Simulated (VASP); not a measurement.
# YN (Fm-3m) in VASP: notebook

The runs below take YN through elastic constants, with PBEsol.

Program: VASP 6.6.1. These are calculated values, not measurements. Logs are shortened: lines on timing, memory, paths and dates and some standing lists are left out, and cuts for length are marked.

## 1. The cell of the first run

It takes space group Fm-3m (No. 225, cubic). Conventional cell: a = 4.795 Å, b = 4.795 Å, c = 4.795 Å, α = 90.00°, β = 90.00°, γ = 90.00°. Y (site symmetry m-3m) has 6 N at 2.40 Å within 3.2 Å. Within 3.2 Å of N (site symmetry m-3m) lie 6 Y at 2.40 Å.

## 2. Elastic constants, PBEsol

INCAR reads:

```
PREC = Accurate
ENCUT = 600
EDIFF = 1E-8
ISMEAR = -1
SIGMA = 0.1
LREAL = F
LASPH = T
NELM = 120
ALGO = Normal
ISIF = 3
LWAVE = F
LCHARG = F
GGA = PS
IBRION = 6
NFREE = 2
POTIM = 0.015
NSW = 1
GGA_COMPAT = F
```

KPOINTS reads:

```
Automatic mesh
0
Gamma
  16 16 16
```

POSCAR reads:

```
YN
1.0
    0.0000000000      2.3975916749      2.3975916749
    2.3975916749      0.0000000000      2.3975916749
    2.3975916749      2.3975916749      0.0000000000
Y N
1 1
Direct
    0.0000000000      0.0000000000      0.0000000000
    0.5000000000      0.5000000000      0.5000000000
```

Potentials or basis: VASP PAW PBE potentials, release 64 (Y_sv, N).

Launch:

```bash
cat potpaw_PBE.64/Y_sv/POTCAR potpaw_PBE.64/N/POTCAR > POTCAR
mpirun -np 1 vasp_std > vasp.out
```

OUTCAR:

```text
PREC = Accurate
   ENCUT = 600
   EDIFF = 1E-8
   ISMEAR = -1
   LREAL = F
   LASPH = T
   NELM = 120
   ISIF = 3
   GGA = PS
   IBRION = 6
   NFREE = 2
   POTIM = 0.015
   NSW = 1

 ion  position               nearest neighbor table
   1  0.000  0.000  0.000-   2 2.40   2 2.40   2 2.40   2 2.40   2 2.40   2 2.40
   2  0.500  0.500  0.500-   1 2.40   1 2.40   1 2.40   1 2.40   1 2.40   1 2.40

  LATTYP: Found a face centered cubic cell.
 ALAT       =     4.7951833498

  Lattice vectors:

 A1 = (   0.0000000000,   2.3975916749,   2.3975916749)
 A2 = (   2.3975916749,   0.0000000000,   2.3975916749)
 A3 = (   2.3975916749,   2.3975916749,   0.0000000000)

Analysis of symmetry for initial positions (statically):
=====================================================================
 Subroutine PRICEL returns:
 Original cell was already a primitive cell.

 Routine SETGRP: Setting up the symmetry group for a
 face centered cubic supercell.

 Subroutine GETGRP returns: Found 48 space group operations
 (whereof 48 operations were pure point group operations)
 out of a pool of 48 trial point group operations.

The static configuration has the point symmetry O_h .

Analysis of symmetry for dynamics (positions and initial velocities):
=====================================================================
 Subroutine PRICEL returns:
 Original cell was already a primitive cell.

 Routine SETGRP: Setting up the symmetry group for a
 face centered cubic supercell.

 Subroutine GETGRP returns: Found 48 space group operations
 (whereof 48 operations were pure point group operations)
 out of a pool of 48 trial point group operations.

The dynamic configuration has the point symmetry O_h .

 Subroutine INISYM returns: Found 48 space group operations
 (whereof 48 operations are pure point group operations),
 and found     1 'primitive' translations

----------------------------------------------------------------------------------------

                                     Primitive cell

  volume of cell :      27.5649

  direct lattice vectors                    reciprocal lattice vectors
     0.000000000  2.397591675  2.397591675    -0.208542599  0.208542599  0.208542599
     2.397591675  0.000000000  2.397591675     0.208542599 -0.208542599  0.208542599
     2.397591675  2.397591675  0.000000000     0.208542599  0.208542599 -0.208542599

  length of vectors
     3.390706664  3.390706664  3.390706664     0.361206378  0.361206378  0.361206378

  position of ions in fractional coordinates (direct lattice)
     0.000000000  0.000000000  0.000000000
     0.500000000  0.500000000  0.500000000

  ion indices of the primitive-cell ions
   primitive index   ion index
                 1           1
                 2           2

----------------------------------------------------------------------------------------

 KPOINTS: Automatic mesh

Automatic generation of k-mesh.
 Grid dimensions read from file:
 generate k-points for:   16   16   16

 Generating k-lattice:

  Cartesian coordinates                     Fractional coordinates (reciprocal lattice)
    -0.013033912  0.013033912  0.013033912     0.062500000  0.000000000  0.000000000
     0.013033912 -0.013033912  0.013033912     0.000000000  0.062500000  0.000000000
     0.013033912  0.013033912 -0.013033912     0.000000000  0.000000000  0.062500000

  Length of vectors
     0.022575399  0.022575399  0.022575399

  Shift w.r.t. Gamma in fractional coordinates (k-lattice)
     0.000000000  0.000000000  0.000000000

 Subroutine IBZKPT returns following result:
 ===========================================

 Found    145 irreducible k-points:

 Following reciprocal coordinates:
            Coordinates               Weight
  0.000000  0.000000  0.000000      1.000000
  0.062500  0.000000  0.000000      8.000000
  0.125000  0.000000  0.000000      8.000000
  0.187500  0.000000  0.000000      8.000000
  0.250000  0.000000  0.000000      8.000000
  0.312500  0.000000  0.000000      8.000000
[... 16 lines left out ...]
 -0.125000  0.062500  0.000000     24.000000
 -0.062500  0.062500  0.000000     12.000000
[... 40 lines left out ...]
  volume/ion in A,a.u.               =      13.78        93.01
  Fermi-wavevector in a.u.,A,eV,Ry     =   1.365619  2.580646 25.373719  1.864916
  Thomas-Fermi vector in A             =   2.491832
   LORBIT       =      0    0 simple, 1 ext, 2 COOP (PROOUT), +10 PAW based schemes
   GGA     = PS    functional components
   LHFCALC =     F    Hartree Fock is set to
   AEXX    =    0.0000 exact exchange contribution
   IVDW    =     0    specifies the selected vdW correction
   LEPSILON=     F    determine dielectric tensor
   LRPA    =     F    only Hartree local field effects (RPA)
 finite differences with symmetry
 non-spin polarized calculation
  energy-cutoff  :      600.00
  volume of cell :       27.56
 maximum number of plane-waves:       941
   NGX = 13   NGY = 13   NGZ = 13

--------------------------------------- Ionic step        1  -------------------------------------------

 number of electron      16.0000000 magnetization

 Free energy of the ion-electron system (eV)
  ---------------------------------------------------
  ext. energy  EPLUGINS =         0.00000000
  ---------------------------------------------------
  free energy    TOTEN  =       -19.11206326 eV

  energy without entropy =      -19.10992045  energy(sigma->0) =      -19.11099185

------------------------ aborting loop because EDIFF is reached ----------------------------------------

  FORCE on cell =-STRESS in cart. coord.  units (eV):
  Direction    XX          YY          ZZ          XY          YZ          ZX
  --------------------------------------------------------------------------------------
  -------------------------------------------------------------------------------------
  Total        1.1574545      1.1574545      1.1574545      0.0000000     -0.0000000      0.0000000
  in kB       67.2757949     67.2757949     67.2757949      0.0000000     -0.0000000      0.0000000
  external PRESSURE =      67.2757949 kB  Pullay stress =       0.0000000 kB
[... 89 lines left out ...]
  FREE ENERGIE OF THE ION-ELECTRON SYSTEM (eV)
  ---------------------------------------------------
  free  energy   TOTEN  =       -19.0862674997 eV

  energy  without entropy=      -19.0839825051  energy(sigma->0) =      -19.08512500

[... ionic steps 4 to 14 ...]

--------------------------------------- Ionic step       15  -------------------------------------------

 number of electron      16.0000001 magnetization

------------------------ aborting loop because EDIFF is reached ----------------------------------------
[... 67 lines left out ...]
--------------------------------------- Ionic step       17  -------------------------------------------

 number of electron      16.0000000 magnetization

 Free energy of the ion-electron system (eV)
  ---------------------------------------------------
  ext. energy  EPLUGINS =         0.00000000
  ---------------------------------------------------
  free energy    TOTEN  =       -19.11182098 eV

  energy without entropy =      -19.10972065  energy(sigma->0) =      -19.11077081

 E-fermi :   4.4449     XC(G=0): -11.7317

 val. band max:        4.4381441438   @ k =   0.0000   0.4375   0.4375
 cond. band min:       4.4564216617   @ k =   0.4375   0.4375   0.0000
 fundamental gap:      0.0182775179
 Fermi energy:         4.4448627012

 k-point     1 :       0.0000    0.0000    0.0000
  band No.  band energies     occupation
      1     -36.0859      2.00000
      2     -15.6984      2.00000
      3     -15.6982      2.00000
      4     -15.6982      2.00000
      5      -8.6591      2.00000
      6       4.3530      1.42971
      7       4.3530      1.42971
      8       4.3534      1.42792
      9       7.5385      0.00000
     10       7.5410      0.00000
     11       7.5410      0.00000
     12       8.9785      0.00000
[... 331 lines left out ...]
 k-point    24 :      -0.0625    0.0625    0.0000
  band No.  band energies     occupation
      1     -36.0704      2.00000
      2     -15.8543      2.00000
      3     -15.7302      2.00000
      4     -15.6987      2.00000
      5      -8.4407      2.00000
      6       3.6192      1.99948
      7       3.8835      1.99273
      8       4.1557      1.89490
      9       7.5460      0.00000
     10       7.6935      0.00000
     11       8.0340      0.00000
     12       9.4134      0.00000

 [... further k-points ...]

------------------------ aborting loop because EDIFF is reached ----------------------------------------

  FORCE on cell =-STRESS in cart. coord.  units (eV):
  Direction    XX          YY          ZZ          XY          YZ          ZX
  --------------------------------------------------------------------------------------
  -------------------------------------------------------------------------------------
  Total        1.1661799      1.1551223      1.1551223     -0.0000000      0.0000000      0.0000000
  in kB       67.7829486     67.1402390     67.1402390     -0.0000000      0.0000000      0.0000000
  external PRESSURE =      67.3544755 kB  Pullay stress =       0.0000000 kB
[... 17 lines left out ...]
  FREE ENERGIE OF THE ION-ELECTRON SYSTEM (eV)
  ---------------------------------------------------
  free  energy   TOTEN  =       -19.1118209778 eV

  energy  without entropy=      -19.1097206481  energy(sigma->0) =      -19.11077081

 INTERNAL STRAIN TENSORS FROM STRAINED CELLS
 ============================================

 INTERNAL STRAIN TENSOR FOR ION    1 for displacements in x,y,z  (eV/Angst):
          X           Y           Z          XY          YZ          ZX
  --------------------------------------------------------------------------------
  x    -0.00000     0.00000     0.00000     0.00000     0.00000    -0.00000
  y     0.00000    -0.00000    -0.00000    -0.00000     0.00000    -0.00000
  z    -0.00000    -0.00000     0.00000    -0.00000    -0.00000    -0.00000

 INTERNAL STRAIN TENSORS FROM DISPLACED ATOMS
 ============================================

 INTERNAL STRAIN TENSOR FOR ION    1 for displacements in x,y,z  (eV/Angst):
          X           Y           Z          XY          YZ          ZX
  --------------------------------------------------------------------------------
  x     0.00000     0.00000     0.00000     0.00000     0.00000     0.00000
  y     0.00000     0.00000     0.00000     0.00000     0.00000     0.00000
  z     0.00000     0.00000     0.00000     0.00000     0.00000     0.00000

 INTERNAL STRAIN TENSOR FOR ION    2 for displacements in x,y,z  (eV/Angst):
          X           Y           Z          XY          YZ          ZX
  --------------------------------------------------------------------------------
  x     0.00000     0.00000     0.00000     0.00000     0.00000     0.00000
  y     0.00000     0.00000     0.00000     0.00000     0.00000     0.00000
  z     0.00000     0.00000     0.00000     0.00000     0.00000     0.00000

 Eigenvectors and eigenvalues of the dynamical matrix
 ----------------------------------------------------

   1 f  =    6.608080 THz    41.519793 2PiTHz  220.421832 cm-1    27.328812 meV
             X         Y         Z           dx          dy          dz
      0.000000  0.000000  0.000000     0.000000    0.000000   -0.368616
      2.397592  2.397592  2.397592     0.000000    0.000000    0.929582
[... 21 lines left out ...]
   6 f/i=    0.001711 THz     0.010748 2PiTHz    0.057060 cm-1     0.007075 meV
             X         Y         Z           dx          dy          dz
      0.000000  0.000000  0.000000    -0.929540    0.008822   -0.000868
      2.397592  2.397592  2.397592    -0.368599    0.003498   -0.000344

--------------------------------------------------------------------------------------------------------

 ELASTIC MODULI CONTR FROM IONIC RELAXATION (kBar)
 Direction    XX          YY          ZZ          XY          YZ          ZX
 --------------------------------------------------------------------------------
 XX           0.0000      0.0000      0.0000      0.0000      0.0000      0.0000
 YY           0.0000      0.0000      0.0000      0.0000      0.0000      0.0000
 ZZ           0.0000      0.0000      0.0000      0.0000      0.0000      0.0000
 XY           0.0000      0.0000      0.0000      0.0000      0.0000      0.0000
 YZ           0.0000      0.0000      0.0000      0.0000      0.0000      0.0000
 ZX           0.0000      0.0000      0.0000      0.0000      0.0000      0.0000
 --------------------------------------------------------------------------------

 TOTAL ELASTIC MODULI (kBar)
 Direction    XX          YY          ZZ          XY          YZ          ZX
 --------------------------------------------------------------------------------
 XX        4057.1398    851.6693    851.6693      0.0000      0.0000      0.0000
 YY         851.6693   4057.1398    851.6693     -0.0000      0.0000     -0.0000
 ZZ         851.6693    851.6693   4057.1398      0.0000      0.0000      0.0000
 XY           0.0000     -0.0000      0.0000   1272.5901      0.0000      0.0000
 YZ           0.0000      0.0000      0.0000      0.0000   1272.5901      0.0000
 ZX           0.0000     -0.0000      0.0000      0.0000      0.0000   1272.5901
 --------------------------------------------------------------------------------
```

Run time: 56 min. Hardware: 1 thread of AMD EPYC 7R43 (Zen 3), shared host; peak memory 0.92 GiB.

What came out:

| Quantity | Value |
| --- | --- |
| Elastic constants C11, C12, C44 | 412, 92, 127 GPa |
| Voigt bulk modulus | 199 GPa |
| Highest phonon frequency at Γ | 220 cm⁻¹ |

Phonon frequencies in cm⁻¹ (negative: imaginary):
```tsv
q point	frequencies
(0.000, 0.000, 0.000)	0 0 0 220 220 220
```

Elastic tensor in Voigt notation (GPa, in the Cartesian axes of the cell as first typed):
```
412  92  92   0   0   0
 92 412  92   0   0   0
 92  92 412   0   0   0
  0   0   0 127   0   0
  0   0   0   0 127   0
  0   0   0   0   0 127
```

Clamped-ion elastic tensor (GPa):
```
412  92  92   0   0   0
 92 412  92   0   0   0
 92  92 412   0   0   0
  0   0   0 127   0   0
  0   0   0   0 127   0
  0   0   0   0   0 127
```

On the elastic constants: the cell is under a pressure of 6.7 GPa, the mean of the first three numbers on the first "in kB" line of OUTCAR. With IBRION = 6, VASP's tables follow a convention in which the nine constants of the upper-left block (C11, C12, …, C33) lack the cell's pressure, while stability, moduli and sound speeds follow from the slopes of stress against strain, which include it. So 6.7 GPa was added to those nine, and the others, such as C44, are unchanged. That makes C11 412 GPa in place of 406, and the Voigt bulk modulus 199 GPa in place of 192. The table in the OUTCAR excerpt is as VASP printed it.

Caveat: the cell is under stress, which shifts elastic constants; the PAW data sets were made with another functional, which shifts forces and pressure a little.

## 3. Elastic constants, PBEsol

This run uses another cell than the first one, of 13.58 Å³/atom.

INCAR reads:

```
ALGO = Normal
EDIFF = 1E-8
ENCUT = 600
GGA = PS
GGA_COMPAT = False
IBRION = 6
ISIF = 3
ISMEAR = -1
LASPH = True
LCHARG = False
LREAL = False
LWAVE = False
NBANDS = 15
NELM = 120
NFREE = 2
NSW = 1
POTIM = 0.015
PREC = Accurate
SIGMA = 0.1
```

KPOINTS reads:

```
k-points
0
Gamma
  16 16 16
```

POSCAR reads:

```
YN
1.0
    0.0000000000      2.3859787746      2.3859787746
    2.3859787746      0.0000000000      2.3859787746
    2.3859787746      2.3859787746      0.0000000000
Y N
1 1
Direct
    0.0000000000      0.0000000000      0.0000000000
    0.5000000000      0.5000000000      0.5000000000
```

Potentials or basis: VASP PAW PBE potentials, release 64 (Y_sv, N).

Launch:

```bash
cat potpaw_PBE.64/Y_sv/POTCAR potpaw_PBE.64/N/POTCAR > POTCAR
mpirun -np 1 vasp_std > vasp.out
```

Wall time 34 min (1 thread of Intel Xeon 6975P-C (Granite Rapids), shared host); peak memory 1 GiB.

The run converged. Its results:

```
Elastic constants C11, C12, C44 : 440, 96, 128 GPa
Voigt bulk modulus              : 211 GPa
Highest phonon frequency at Γ   : 230 cm⁻¹
```

Phonon frequencies in cm⁻¹ (negative: imaginary):
```tsv
q point	frequencies
(0.000, 0.000, 0.000)	0 0 0 230 230 230
```

Elastic tensor in Voigt notation (GPa, in the Cartesian axes of the cell as first typed):
```
440  96  96   0   0   0
 96 440  96   0   0   0
 96  96 440   0   0   0
  0   0   0 128   0   0
  0   0   0   0 128   0
  0   0   0   0   0 128
```

Clamped-ion elastic tensor (GPa):
```
440  96  96   0   0   0
 96 440  96   0   0   0
 96  96 440   0   0   0
  0   0   0 128   0   0
  0   0   0   0 128   0
  0   0   0   0   0 128
```

On the elastic constants: here the cell is under a pressure of 9.7 GPa, so 9.7 GPa was added to the nine constants of the upper-left block (C11, C12, …, C33). That makes C11 440 GPa in place of 430, and the Voigt bulk modulus 211 GPa in place of 201.

Caveat: the cell is under stress, which shifts elastic constants; the PAW data sets were made with another functional, which shifts forces and pressure a little.
